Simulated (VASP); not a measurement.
# Be3Cd2O3 (P3m1) in VASP: a series of runs

The runs below take Be3Cd2O3 through single point, with PBE.

All numbers are computed with VASP 6.6.1; they aren't measurements. Logs are shortened: lines on timing, memory, paths and dates and some standing lists are left out, and cuts for length are marked.

## (1) The cell of the first run

The structure is trigonal, space group P3m1 (No. 156). The conventional cell has a = 2.745 Å, b = 2.745 Å, c = 17.596 Å, α = 90.00°, β = 90.00°, γ = 120.00°. Be (site symmetry 3m) has 3 O at 1.59 Å within 2.1 Å. Be (site symmetry 3m) has 3 O at 1.59 Å within 2.1 Å. Within 2.1 Å of Be (site symmetry 3m) lie 3 O at 1.58 Å. Within 3.6 Å of Cd (site symmetry 3m) lie 6 Cd at 2.74 Å. Within 3.6 Å of Cd (site symmetry 3m) lie 6 Cd at 2.74 Å. O (site symmetry 3m) has 3 Be at 1.59 Å within 2.1 Å. Within 2.1 Å of O (site symmetry 3m) lie 3 Be at 1.59 Å. O (site symmetry 3m) has 3 Be at 1.58 Å within 2.1 Å.

## (2) Single point, PBE

Contents of INCAR:

```
PREC     = Accurate       # precision mode
ENCUT    = 700            # plane-wave cutoff, eV
EDIFF    = 1E-6           # SCF threshold, eV
ISMEAR   = 0              # smearing method
SIGMA    = 0.1            # smearing width, eV
LREAL    = F              # projectors in reciprocal space
LASPH    = T              # aspherical terms in the spheres
NELM     = 120            # most SCF steps
ALGO     = Normal         # electronic algorithm
ISIF     = 2              # what is computed and relaxed
LWAVE    = F              # write WAVECAR
LCHARG   = F              # write CHGCAR
GGA      = PE             # functional
NBANDS   = 42             # bands
GGA_COMPAT= F
```

Contents of KPOINTS:

```
Automatic mesh
0
Gamma
  6 6 1
```

Contents of POSCAR:

```
Be3Cd2O3
1.0
    2.7447640837      0.0000000000      0.0000000000
   -1.3723820419      2.3770354239      0.0000000000
    0.0000000000      0.0000000000     17.5959240471
Be Cd O
3 2 3
Direct
    0.3333333333      0.6666666667      0.4348519719
    0.6666666667      0.3333333333      0.5650784267
    0.3333333333      0.6666666667      0.9999346127
    0.0000000000      0.0000000000      0.2157520421
    0.0000000000      0.0000000000      0.7840793272
    0.6666666667      0.3333333333      0.4321387623
    0.3333333333      0.6666666667      0.5683578873
    0.6666666667      0.3333333333      0.9998069699
```

Potentials or basis: VASP PAW PBE potentials, release 64 (Be, Cd_sv_GW, O).

Started as:

```console
$ cat potpaw_PBE.64/Be/POTCAR potpaw_PBE.64/Cd_sv_GW/POTCAR potpaw_PBE.64/O/POTCAR > POTCAR
$ mpirun -np 1 vasp_std > vasp.out
```

OUTCAR:

```text
PREC = Accurate
   ENCUT = 700
   EDIFF = 1E-6
   ISMEAR = 0
   LREAL = F
   LASPH = T
   NELM = 120
   ISIF = 2
   GGA = PE

 ion  position               nearest neighbor table
   1  0.333  0.667  0.435-   6 1.59   6 1.59   6 1.59
   2  0.667  0.333  0.565-   7 1.59   7 1.59   7 1.59
   3  0.333  0.667  1.000-   8 1.58   8 1.58   8 1.58
   4  0.000  0.000  0.216-
   5  0.000  0.000  0.784-
   6  0.667  0.333  0.432-   1 1.59   1 1.59   1 1.59
   7  0.333  0.667  0.568-   2 1.59   2 1.59   2 1.59
   8  0.667  0.333  1.000-   3 1.58   3 1.58   3 1.58

  LATTYP: Found a hexagonal cell.
 ALAT       =     2.7447640837
 C/A-ratio  =     6.4107236580

  Lattice vectors:

 A1 = (   2.7447640837,   0.0000000000,   0.0000000000)
 A2 = (  -1.3723820419,   2.3770354239,   0.0000000000)
 A3 = (   0.0000000000,   0.0000000000,  17.5959240471)

Analysis of symmetry for initial positions (statically):
=====================================================================
 Subroutine PRICEL returns:
 Original cell was already a primitive cell.

 Routine SETGRP: Setting up the symmetry group for a
 hexagonal supercell.

 Subroutine GETGRP returns: Found  6 space group operations
 (whereof  6 operations were pure point group operations)
 out of a pool of 24 trial point group operations.

The static configuration has the point symmetry C_3v.

Analysis of symmetry for dynamics (positions and initial velocities):
=====================================================================
 Subroutine PRICEL returns:
 Original cell was already a primitive cell.

 Routine SETGRP: Setting up the symmetry group for a
 hexagonal supercell.

 Subroutine GETGRP returns: Found  6 space group operations
 (whereof  6 operations were pure point group operations)
 out of a pool of 24 trial point group operations.

The dynamic configuration has the point symmetry C_3v.

 Subroutine INISYM returns: Found  6 space group operations
 (whereof  6 operations are pure point group operations),
 and found     1 'primitive' translations

----------------------------------------------------------------------------------------

                                     Primitive cell

  volume of cell :     114.8029

  direct lattice vectors                    reciprocal lattice vectors
     2.744764084  0.000000000  0.000000000     0.364330037  0.210346045  0.000000000
    -1.372382042  2.377035424  0.000000000     0.000000000  0.420692090  0.000000000
     0.000000000  0.000000000 17.595924047     0.000000000  0.000000000  0.056831343

  length of vectors
     2.744764084  2.744764084 17.595924047     0.420692090  0.420692090  0.056831343

  position of ions in fractional coordinates (direct lattice)
     0.333333333  0.666666667  0.434851972
     0.666666667  0.333333333  0.565078427
     0.333333333  0.666666667  0.999934613
     0.000000000  0.000000000  0.215752042
     0.000000000  0.000000000  0.784079327
     0.666666667  0.333333333  0.432138762
     0.333333333  0.666666667  0.568357887
     0.666666667  0.333333333  0.999806970

  ion indices of the primitive-cell ions
   primitive index   ion index
                 1           1
                 2           2
                 3           3
                 4           4
                 5           5
                 6           6
                 7           7
                 8           8

----------------------------------------------------------------------------------------

 KPOINTS: Automatic mesh

Automatic generation of k-mesh.
 Grid dimensions read from file:
 generate k-points for:    6    6    1

 Generating k-lattice:

  Cartesian coordinates                     Fractional coordinates (reciprocal lattice)
     0.060721673  0.035057674  0.000000000     0.166666667  0.000000000  0.000000000
     0.000000000  0.070115348  0.000000000     0.000000000  0.166666667  0.000000000
     0.000000000  0.000000000  0.056831343     0.000000000  0.000000000  1.000000000

  Length of vectors
     0.070115348  0.070115348  0.056831343

  Shift w.r.t. Gamma in fractional coordinates (k-lattice)
     0.000000000  0.000000000  0.000000000

 Subroutine IBZKPT returns following result:
 ===========================================

 Found      7 irreducible k-points:

 Following reciprocal coordinates:
            Coordinates               Weight
  0.000000  0.000000  0.000000      1.000000
  0.166667  0.000000  0.000000      6.000000
  0.333333 -0.000000  0.000000      6.000000
  0.500000  0.000000  0.000000      3.000000
  0.166667  0.166667  0.000000      6.000000
  0.333333  0.166667  0.000000     12.000000
  0.333333  0.333333  0.000000      2.000000
   k-points           NKPTS =      7   k-points in BZ     NKDIM =      7   number of bands    NBANDS=     42
   number of dos      NEDOS =    301   number of ions     NIONS =      8
   total plane-waves  NPLWV =  92160
   dimension x,y,z NGX =    24 NGY =   24 NGZ =  160
   dimension x,y,z NGXF=    48 NGYF=   48 NGZF=  320
   ions per type =               3   2   3
   NGX,Y,Z   is equivalent  to a cutoff of  14.54, 14.54, 15.12 a.u.
   NGXF,Y,Z  is equivalent  to a cutoff of  29.07, 29.07, 30.23 a.u.
 SYSTEM =  unknown system
   PREC   = accura    normal or accurate (medium, high low for compatibility)
   ISTART =      0    job   : 0-new  1-cont  2-samecut
   ICHARG =      2    charge: 1-file 2-atom 10-const
   ISPIN  =      1    spin polarized calculation?
   LNONCOLLINEAR =      F non collinear calculations
   LSORBIT =      F    spin-orbit coupling
   LASPH  =      T    aspherical Exc in radial PAW
   ENCUT  =  700.0 eV  51.45 Ry    7.17 a.u.   5.92  5.92 37.96*2*pi/ulx,y,z
   NELM   =    120;   NELMIN=  2; NELMDL= -5     # of ELM steps
   EDIFF  = 0.1E-05   stopping-criterion for ELM
   LREAL  =      F    real-space projection
[... 7 lines left out ...]
   TEBEG  =    0.0;   TEEND  =   0.0 temperature during run
   PSTRESS=    0.0 pullay stress
   NELECT =      64.0000    total number of electrons
   NUPDOWN=      -1.0000    fix difference up-down
   EMIN   =  10.00;   EMAX   =-10.00  energy-range for DOS
   EFERMI =   0.00;   METHOD = LEGACY
   ISMEAR =     0;   SIGMA  =   0.10  broadening in eV -4-tet -1-fermi 0-gaus
   EFERMI_NEDOS =   21; number of points for ismear=-14 and -15
   IALGO  =     38    algorithm
   IMIX   =      4    mixing-type and parameters
     AMIX     =   0.40;   BMIX     =  1.00
     AMIX_MAG =   1.60;   BMIX_MAG =  1.00
  volume/ion in A,a.u.               =      14.35        96.84
  Fermi-wavevector in a.u.,A,eV,Ry     =   1.347361  2.546143 24.699759  1.815381
  Thomas-Fermi vector in A             =   2.475118
   LORBIT       =      0    0 simple, 1 ext, 2 COOP (PROOUT), +10 PAW based schemes
   GGA     = PE    functional components
   LHFCALC =     F    Hartree Fock is set to
   AEXX    =    0.0000 exact exchange contribution
   IVDW    =     0    specifies the selected vdW correction
   LEPSILON=     F    determine dielectric tensor
   LRPA    =     F    only Hartree local field effects (RPA)
 non-spin polarized calculation
 Gauss-broadening in eV      SIGMA  =   0.10
  energy-cutoff  :      700.00
  volume of cell :      114.80
 maximum number of plane-waves:      4848
 NGX is ok and might be reduce to    24

 number of electron      64.0000001 magnetization

 Free energy of the ion-electron system (eV)
  ---------------------------------------------------
  ext. energy  EPLUGINS =         0.00000000
  ---------------------------------------------------
  free energy    TOTEN  =       -42.79485206 eV

  energy without entropy =      -42.78627906  energy(sigma->0) =      -42.79056556

 E-fermi :   3.6767     XC(G=0):  -9.3561

 val. band max:        3.3962364706   @ k =   0.5000   0.0000   0.0000
 cond. band min:       3.7071501896   @ k =   0.1667   0.0000   0.0000
 fundamental gap:      0.3109137190
 Fermi energy:         3.6766982267

 k-point     1 :       0.0000    0.0000    0.0000
  band No.  band energies     occupation
      1     -98.9824      2.00000
      2     -98.9819      2.00000
      3     -60.0645      2.00000
      4     -60.0635      2.00000
      5     -59.9204      2.00000
      6     -59.9204      2.00000
[... 34 lines left out ...]
     41      14.1824      0.00000
     42      15.0780      0.00000

 k-point     2 :       0.1667    0.0000    0.0000
  band No.  band energies     occupation
      1     -98.9788      2.00000
      2     -98.9783      2.00000
      3     -60.0605      2.00000
      4     -60.0595      2.00000
      5     -59.9565      2.00000
      6     -59.9561      2.00000
[... 34 lines left out ...]
     41      13.8879      0.00000
     42      14.5823      0.00000

 k-point     3 :       0.3333   -0.0000    0.0000
  band No.  band energies     occupation
      1     -98.9716      2.00000
      2     -98.9711      2.00000
      3     -60.0523      2.00000
      4     -60.0513      2.00000
      5     -60.0281      2.00000
      6     -60.0278      2.00000
[... 34 lines left out ...]
     41      11.6852      0.00000
     42      12.8416      0.00000

 k-point     4 :       0.5000    0.0000    0.0000
  band No.  band energies     occupation
      1     -98.9680      2.00000
      2     -98.9675      2.00000
      3     -60.0638      2.00000
      4     -60.0634      2.00000
      5     -60.0482      2.00000
      6     -60.0472      2.00000
[... 34 lines left out ...]
     41      11.5007      0.00000
     42      12.3022      0.00000

 k-point     5 :       0.1667    0.1667    0.0000
  band No.  band energies     occupation
      1     -98.9734      2.00000
      2     -98.9729      2.00000
      3     -60.0543      2.00000
      4     -60.0533      2.00000
      5     -60.0036      2.00000
      6     -60.0032      2.00000
[... 34 lines left out ...]
     41      13.8379      0.00000
     42      14.3318      0.00000

 k-point     6 :       0.3333    0.1667    0.0000
  band No.  band energies     occupation
      1     -98.9680      2.00000
      2     -98.9675      2.00000
      3     -60.0482      2.00000
      4     -60.0472      2.00000
      5     -60.0458      2.00000
      6     -60.0454      2.00000
[... 34 lines left out ...]
     41      12.4041      0.00000
     42      13.0612      0.00000

 k-point     7 :       0.3333    0.3333    0.0000
  band No.  band energies     occupation
      1     -98.9662      2.00000
      2     -98.9657      2.00000
      3     -60.0461      2.00000
      4     -60.0451      2.00000
      5     -60.0217      2.00000
      6     -60.0217      2.00000
[... 34 lines left out ...]
     41      10.9073      0.00000
     42      12.4769      0.00000

------------------------ aborting loop because EDIFF is reached ----------------------------------------

  FORCE on cell =-STRESS in cart. coord.  units (eV):
  Direction    XX          YY          ZZ          XY          YZ          ZX
  --------------------------------------------------------------------------------------
  -------------------------------------------------------------------------------------
  Total        1.8318425      1.8318425      0.0651212     -0.0000000      0.0000000      0.0000000
  in kB       25.5650088     25.5650088      0.9088251     -0.0000000      0.0000000      0.0000000
  external PRESSURE =      17.3462809 kB  Pullay stress =       0.0000000 kB

 VOLUME and BASIS-vectors are now :
 -----------------------------------------------------------------------------
  energy-cutoff  :      700.00
  volume of cell :      114.80
      direct lattice vectors                 reciprocal lattice vectors
     2.744764084  0.000000000  0.000000000     0.364330037  0.210346045  0.000000000
    -1.372382042  2.377035424  0.000000000     0.000000000  0.420692090  0.000000000
     0.000000000  0.000000000 17.595924047     0.000000000  0.000000000  0.056831343

 POSITION                                       TOTAL-FORCE (eV/Angst)
 -----------------------------------------------------------------------------------
     -0.00000      1.58469      7.65162        -0.000000     -0.000000      0.010768
      1.37238      0.79235      9.94308        -0.000000      0.000000      0.041993
     -0.00000      1.58469     17.59477         0.000000     -0.000000     -0.013016
      0.00000      0.00000      3.79636        -0.000000     -0.000000     -0.009992
      0.00000      0.00000     13.79660        -0.000000     -0.000000      0.010406
      1.37238      0.79235      7.60388        -0.000000     -0.000000     -0.061586
     -0.00000      1.58469     10.00078        -0.000000      0.000000      0.008526
      1.37238      0.79235     17.59253         0.000000      0.000000      0.012901
 -----------------------------------------------------------------------------------
    total drift:                               -0.000001      0.000001     -0.000193

  FREE ENERGIE OF THE ION-ELECTRON SYSTEM (eV)
  ---------------------------------------------------
  free  energy   TOTEN  =       -42.7948520592 eV

  energy  without entropy=      -42.7862790615  energy(sigma->0) =      -42.79056556
```

Wall time 1.8 min (1 thread of Intel Xeon Platinum 8259CL at 2.50GHz (Skylake/Cascade Lake), shared host); peak memory 0.31 GiB.

Results:

```yaml
Free_energy: -42.7949 eV
Pressure: 1.7 GPa
Largest_force: 0.062 eV/Å
Band_gap_on_the_k_mesh: zero (bands 32 and 33 overlap by 4.51 eV)
```

Forces on the atoms (eV/Å):
```
Be   0.000  0.000  0.011
Be   0.000  0.000  0.042
Be   0.000  0.000 -0.013
Cd   0.000  0.000 -0.010
Cd   0.000  0.000  0.010
O    0.000  0.000 -0.062
O    0.000  0.000  0.009
O    0.000  0.000  0.013
```

Caveat: the k points lie up to 0.44 Å⁻¹ apart, too coarse for converged energies and pressures of a metal.

(Continued in part 2 of 2.)

The gap in the log of VASP goes by the Fermi energy; the results here count the filled bands.